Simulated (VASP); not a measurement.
PrBe3Si: single point with PBE

PrBe3Si:

```
Pr Be Si
1.0
     5.00660    0.00000    0.00000
    -2.50330    4.33584    0.00000
     0.00000    0.00000    7.34915
Pr Be Si
2 6 2
Direct
  0.00000 0.00000 0.27528
  0.00000 0.00000 0.77528
  0.49996 0.50007 0.52530
  0.49993 0.99989 0.52530
  0.00011 0.50004 0.52530
  0.50004 0.49993 0.02530
  0.50007 0.00011 0.02530
  0.99989 0.49996 0.02530
  0.33333 0.66667 0.77535
  0.66667 0.33333 0.27535
```

```
Program                : VASP 6.6.1
Task                   : single point
Functional             : PBE
Potentials or basis    : VASP PAW PBE potentials, release 64 (Pr, Be, Si)
Cutoff                 : 600 eV
k mesh                 : 3 × 3 × 3
Occupations            : gaussian, width 0.2 eV
Spin                   : no spin polarisation
Dipole correction      : no
Further INCAR settings : ALGO = Normal; EDIFF = 1e-06; NBANDS = 34
```

```yaml
Pressure: -4.8 GPa
Band_gap_on_the_k_mesh: zero (band 23 reaches 5.68 eV, above the bottom of band 24 at 5.47 eV)
```

Stress tensor (GPa, compression positive):
```
-5.07  0.00  0.00
 0.00 -5.07  0.00
 0.00  0.00 -4.11
```

Levels at points of the mesh, in eV from the Fermi level:
```
           k point  band 20  band 21  band 22  band 23  band 24  band 25
(0.00, 0.00, 0.00)    -1.54    -0.17    -0.17    -0.11    -0.11     0.12
```

Wall time 3.5 min on 1 thread of Intel Xeon 8259CL (shared host), peak memory 0.32 GiB.

Caveat: the k points lie up to 0.48 Å⁻¹ apart; spin-orbit coupling is left out, which moves the levels of the heavy elements; without U or exact exchange the f levels are misplaced, which can close gaps and shift moments and volumes. Spin polarisation is off, so any magnetic state and its effect on volume and gap are missing.
